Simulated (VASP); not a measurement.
The system is BN.

```
CELL_PARAMETERS angstrom
2.49023 0.00226 -0.23622
-1.23586 2.16192 0.23620
-0.95163 -0.89402 3.19183
ATOMIC_POSITIONS crystal
B 0.99129 0.99155 0.99423
N 0.65686 0.32433 0.99258
```

Base run:

| Quantity | Value |
| --- | --- |
| Program | VASP 6.6.1 |
| Functional | RPBE |
| Dispersion | D3(BJ) |
| Potentials or basis | VASP PAW PBE potentials, release 64 (B, N) |
| Cutoff | 520 eV |
| k mesh | 12 × 12 × 12 |
| Occupations | gaussian, width 0.01 eV |
| Spin | no spin polarisation |

Its results: band gap on the k mesh 4.19 eV (least direct gap 4.79 eV); pressure 0.0 GPa.

Problem. The run is repeated on the same cell with these changes: functional from RPBE to PBE. What comes out?

Solution. Band gap on the k mesh 4.08 eV (least direct gap 4.73 eV); pressure 2.1 GPa.

Caveats: the PAW data sets were made with another functional, which shifts forces and pressure a little (at least some runs).

A k mesh can miss the band edges.

Wall times with 2 atoms in the input: PBE+D3(BJ) single point, 2 min; RPBE+D3(BJ) single point, 2.1 min. They ran on one MPI rank of Intel Xeon Platinum 8259CL (Skylake/Cascade Lake). This isn't a like-for-like benchmark. The hosts were shared with other jobs, which can slow a run.
